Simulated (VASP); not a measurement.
Here is a VASP 6.6.1 calculation.

Contents of INCAR:

```
SYSTEM = SrIr2
ALGO = Normal
EDIFF = 1E-6
ENCUT = 500
GGA_COMPAT = .False.
ISIF = 2
ISMEAR = -1
LASPH = .True.
LCHARG = .False.
LREAL = .False.
LWAVE = .False.
NBANDS = 37
NELM = 120
PREC = Accurate
SIGMA = 0.01
```

KPOINTS

```
k-points
0
Gamma
  6 6 6
  0 0 0
```

POSCAR

```
SrIr2
1.0
    0.0000000000      3.7512381837      3.7512381837
    3.7512381837      0.0000000000      3.7512381837
    3.7512381837      3.7512381837      0.0000000000
Sr Ir
2 4
Direct
    0.0000000000      0.0000000000      0.0000000000
    0.2500000000      0.2500000000      0.2500000000
    0.6250000000      0.6250000000      0.6250000000
    0.1250000000      0.6250000000      0.6250000000
    0.6250000000      0.6250000000      0.1250000000
    0.6250000000      0.1250000000      0.6250000000
```

Potentials or basis: VASP PAW LDA potentials, release 64 (Sr_sv, Ir).

Run with:

```bash
$ cat potpaw_LDA.64/Sr_sv/POTCAR potpaw_LDA.64/Ir/POTCAR > POTCAR
$ mpirun -np 1 vasp_std > vasp.out
```

Question: What does it give for the band gap on the k mesh?

Answer: Zero (bands 28 and 29 overlap by 0.94 eV).

Question: Predict the pressure.

Answer: 7.4 GPa.

Caveat: the cell stands under pressure; spin-orbit coupling is left out, which moves the levels of the heavy elements.

The LDA single point behind this (6 atoms in its input) took 66 s of wall time on one MPI rank of Intel Xeon Platinum 8259CL (Skylake/Cascade Lake). The host was shared with other jobs.
